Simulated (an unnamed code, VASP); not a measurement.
Os3Au: VASP beside the unnamed code

INCAR

```
PREC = Accurate
ENCUT = 600
EDIFF = 1E-6
ISMEAR = 0
SIGMA = 0.1
LREAL = False
LASPH = True
NELM = 120
ALGO = Normal
ISIF = 2
LWAVE = False
LCHARG = True
GGA = PE
LELF = True
LVHAR = True
NBANDS = 26
GGA_COMPAT = False
```

The input KPOINTS:

```
regular mesh
0
Gamma
  6 6 2
```

Contents of POSCAR:

```
Os3Au
1.0
    2.7534395877      0.0000000000      0.0000000000
    0.0000000000      2.7534395877      0.0000000000
    0.0000000000      0.0000000000      7.9846860803
Os Au
3 1
Direct
    0.5000000000      0.5000000000      0.2322310450
    0.0000000000      0.0000000000      0.0000000000
    0.5000000000      0.5000000000      0.7677689550
    0.0000000000      0.0000000000      0.5000000000
```

Input for the unnamed code:

```yaml
crystal:
  lattice:
    - [2.7534395877, 0.0, 0.0]
    - [0.0, 2.7534395877, 0.0]
    - [0.0, 0.0, 7.9846860803]
  atoms:
    - { symbol: Os, position: [0.5, 0.5, 0.232231045] }
    - { symbol: Os, position: [0.0, 0.0, 0.0] }
    - { symbol: Os, position: [0.5, 0.5, 0.767768955] }
    - { symbol: Au, position: [0.0, 0.0, 0.5] }
basis:
  ecutwfc: 420
kpoints:
  mp_grid: { grid: [6, 6, 2] }
hamiltonian:
  xc: pbe
scf:
  occupations: { method: gaussian, width: 0.1 }
  lower_state_search: "off"
output:
  forces: true
  stress: true
  eigenvalues: true
```

Change from the starting cell: species swapped into the BeFe3 type (Cmmm, No. 65).

Alike in both runs: task single point; functional PBE; k mesh 6 × 6 × 2; occupations gaussian, width 0.1 eV; no spin polarisation.

|  | VASP | unnamed code |
| --- | --- | --- |
| version | VASP 6.6.1 | unnamed code |
| potentials or method | VASP PAW PBE potentials, release 64 (Os, Au) | scalar-relativistic, plane waves, PAW |
| plane-wave cutoff (eV) | 600 | 420 |
| valence electrons in the cell | 35 | 67 |

|  | VASP | unnamed code | unnamed code less VASP |
| --- | --- | --- | --- |
| gap on the k mesh at the Fermi level (eV) | none | none | - |
| pressure (GPa) | 0.9 | 1.0 | +0.14 |
| traceless stress, the component that is largest in VASP (GPa) | -0.41 | -0.36 | +0.040 |
| rms of the force components (eV/Å) | 0.051 | 0.053 | +0.0025 |

Atom by atom the forces differ by 0.003 eV/Å (rms over components). A gap of «none» marks a metal or a gap that the smearing closes. With one functional, cell and mesh, what is left measures potentials, basis and numerics. VASP's potentials hold 35 valence electrons a cell and the unnamed code's 67, so a difference there can come from the potentials and not from the codes.

The k mesh is coarse, so the values compare programs but aren't converged. Neither program's run includes spin-orbit coupling.

Run times:

|  | VASP | unnamed code |
| --- | --- | --- |
| wall time | not given | 2.1 s |
| run on | 1 core | 1 thread |
| processor | Intel Xeon 8259CL | Arm Neoverse V2 |
| launch command | `mpirun -np 1 vasp_std > vasp.out` | `dft run input.yaml --threads 1 --pin off --max-ram 2560MiB --backend cpu --events-out ev --progress --plain --runs-dir out` |

Each run was timed once on a shared host, so it is rough. A run may also have computed things that aren't shown. The unnamed code was a development build.
